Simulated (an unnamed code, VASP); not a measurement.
VO2: VASP beside the unnamed code

File INCAR:

```
ALGO = Normal ; EDIFF = 1E-6
ENCUT = 600 ; GGA = PE
GGA_COMPAT = F ; ISIF = 2
ISMEAR = -1 ; ISPIN = 2
LASPH = T ; LCHARG = F
LMAXMIX = 4 ; LORBIT = 11
LREAL = F ; LWAVE = F
MAGMOM = 2 2 0 0 0 0 ; NBANDS = 38
NELM = 200 ; PREC = Accurate
SIGMA = 0.05
```

File KPOINTS:

```
k-points
0
Gamma
  6 6 9
```

POSCAR

```
VO2
1.0
    4.5665141372      0.0000000000      0.0000000000
    0.0000000000      4.5665141372      0.0000000000
    0.0000000000      0.0000000000      3.0845131470
V O
2 4
Direct
    0.5000000000      0.5000000000      0.5000000000
    0.0000000000      0.0000000000      0.0000000000
    0.2003580000      0.7996420000      0.5000000000
    0.7996420000      0.2003580000      0.5000000000
    0.7003580000      0.7003580000      0.0000000000
    0.2996420000      0.2996420000      0.0000000000
```

The input input.yaml:

```yaml
crystal:
  lattice:
    - [4.5665141372, 0.0, 0.0]
    - [0.0, 4.5665141372, 0.0]
    - [0.0, 0.0, 3.084513147]
  atoms:
    - { symbol: V, position: [0.5, 0.5, 0.5], spin: 2.0 }
    - { symbol: V, position: [0.0, 0.0, 0.0], spin: 2.0 }
    - { symbol: O, position: [0.200358, 0.799642, 0.5] }
    - { symbol: O, position: [0.799642, 0.200358, 0.5] }
    - { symbol: O, position: [0.700358, 0.700358, 0.0] }
    - { symbol: O, position: [0.299642, 0.299642, 0.0] }
hamiltonian:
  xc: pbe
  pseudopotentials: { kind: nc, source: spms }
magnetization:
  spin_polarized: true
kpoints:
  mp_grid: { grid: [6, 6, 9] }
scf:
  occupations: { method: fermi_dirac, width: 0.05 }
output:
  forces: true
  stress: true
  eigenvalues: true
```

Alike in both runs: task single point; functional PBE; k mesh 6 × 6 × 9; occupations fermi-dirac, width 0.05 eV; collinear spin.

|  | VASP | unnamed code |
| --- | --- | --- |
| version | VASP 6.6.1 | unnamed code |
| potentials or method | VASP PAW PBE potentials, release 64 (V_sv, O) | SPMS NC |
| plane-wave cutoff (eV) | 600 | 1034 |
| valence electrons in the cell | 50 | 50 |

```tsv
	VASP	unnamed code	unnamed code less VASP
gap on the k mesh at the Fermi level (eV)	none	none	-
pressure (GPa)	-15.7	-16.1	-0.39
traceless stress, the component that is largest in VASP (GPa)	-10.82	-10.60	+0.221
rms of the force components (eV/Å)	0.118	0.119	+0.0003
net moment per atom (μB)	0.33	0.33	0.000
size of the moment on the site where the two differ most (μB)	1.10	0.91	-0.196
```

Site moments also hang on the region over which each program counts them. Atom by atom the forces differ by 0.000 eV/Å (rms over components). A gap of «none» marks a metal or a gap that the smearing closes.

Cost of the runs:

- unnamed code: 47 s of wall time on 2 threads of an AMD EPYC (Zen 3), started by `dft run input.yaml --threads 2 --pin off --max-ram 5120MiB --backend cpu --events-out ev --progress --plain --runs-dir out`.

Each time is that of a single run on a shared host, so it is rough. A run may also have computed things that aren't shown. The unnamed code was a development build. These times show the scale of the cost.
